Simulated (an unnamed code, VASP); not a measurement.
One calculation of TePtS, two programs

File POSCAR:

```
TePtS
1.0
    3.7733890957      0.0000000000      0.0000000000
   -1.8866945479      3.2678508152      0.0000000000
    0.0000000000      0.0000000000     30.1057745008
Pt S Te
1 1 1
Direct
    0.0000000000      0.0000000000      0.3015163018
    0.3333333333      0.6666666667      0.3415035443
    0.6666666667      0.3333333333      0.2538180678
```

The input INCAR.step1:

```
PREC = Accurate ; ENCUT = 520
EDIFF = 1E-5 ; ISMEAR = 0
SIGMA = 0.01 ; LREAL = False
LASPH = True ; NELM = 80
ALGO = Normal ; ISIF = 2
LWAVE = True ; LCHARG = False
LDIPOL = True ; IDIPOL = 3
DIPOL = 0.5 0.5 0.299 ; GGA = PE
NBANDS = 18
```

File INCAR.step2:

```
PREC = Accurate ; ENCUT = 520
EDIFF = 1E-6 ; ISMEAR = 0
SIGMA = 0.01 ; LREAL = False
LASPH = True ; NELM = 80
ALGO = Normal ; ISIF = 2
LWAVE = False ; LCHARG = False
LDIPOL = True ; IDIPOL = 3
DIPOL = 0.5 0.5 0.299 ; GGA = PE
LHFCALC = True ; HFSCREEN = 0.2079
PRECFOCK = Normal ; ISTART = 1
NBANDS = 18
```

File KPOINTS:

```
regular mesh
0
Gamma
  6 6 1
```

Input for the unnamed code:

```yaml
crystal:
  lattice:
    - [3.7733890957, 0.0, 0.0]
    - [-1.8866945479, 3.2678508152, 0.0]
    - [0.0, 0.0, 30.1057745008]
  atoms:
    - { symbol: Pt, position: [0.0, 0.0, 0.3015163018] }
    - { symbol: S, position: [0.3333333333, 0.6666666667, 0.3415035443] }
    - { symbol: Te, position: [0.6666666667, 0.3333333333, 0.2538180678] }
  periodic: [true, true, false]
kpoints:
  mp_grid: { grid: [6, 6, 1] }
  band_path:
    path:
      - [0.0, 0.0, 0.0]
      - [0.5, 0.0, 0.0]
      - [0.3333333333, 0.3333333333, 0.0]
      - [-0.125, 0.25, 0.0]
      - [0.2, 0.0, 0.0]
    npoints: 1
hamiltonian:
  xc: hse06
scf:
  occupations: { method: fixed }
  n_extra_bands: 4
output:
  forces: true
  stress: true
  eigenvalues: true
```

Alike in both runs: task single point; functional HSE06; k mesh 6 × 6 × 1; no spin polarisation.

|  | VASP | unnamed code |
| --- | --- | --- |
| version | VASP 6.6.1 | unnamed code |
| potentials or method | VASP PAW PBE potentials, release 64 (Pt, S, Te) | plane waves, PAW |
| plane-wave cutoff (eV) | 520 | 420 |
| occupations | gaussian, width 0.01 eV | fixed |
| valence electrons in the cell | 22 | 40 |

```tsv
	VASP	unnamed code	unnamed code less VASP
gap on the k mesh at the Fermi level (eV)	1.48	1.49	+0.004
rms of the force components (eV/Å)	0.158	0.138	-0.0206
```

Atom by atom the forces differ by 0.021 eV/Å (rms over components). VASP's potentials hold 22 valence electrons a cell and the unnamed code's 40, so a difference there can come from the potentials and not from the codes. The unnamed code's warnings: stress exchange threshold loose, stress scf threshold loose.

Neither program's run includes spin-orbit coupling.

Cost of the runs:

|  | unnamed code | VASP |
| --- | --- | --- |
| wall time | 107 s | not given |
| run on | 4 threads | 1 core |
| processor | Intel Xeon Platinum 8581C (Emerald Rapids) | Intel Xeon 8259CL |
| launch command | `dft run input.yaml --threads 4 --pin off --max-ram 5529MiB --backend cpu --events-out ev --progress --plain --runs-dir out` | `mpirun -np 1 vasp_std > vasp.out` |

Each time is that of a single run on a shared host, so it is rough. A time includes anything else that the run computed. The unnamed code was a development build. These times show the scale of the cost.
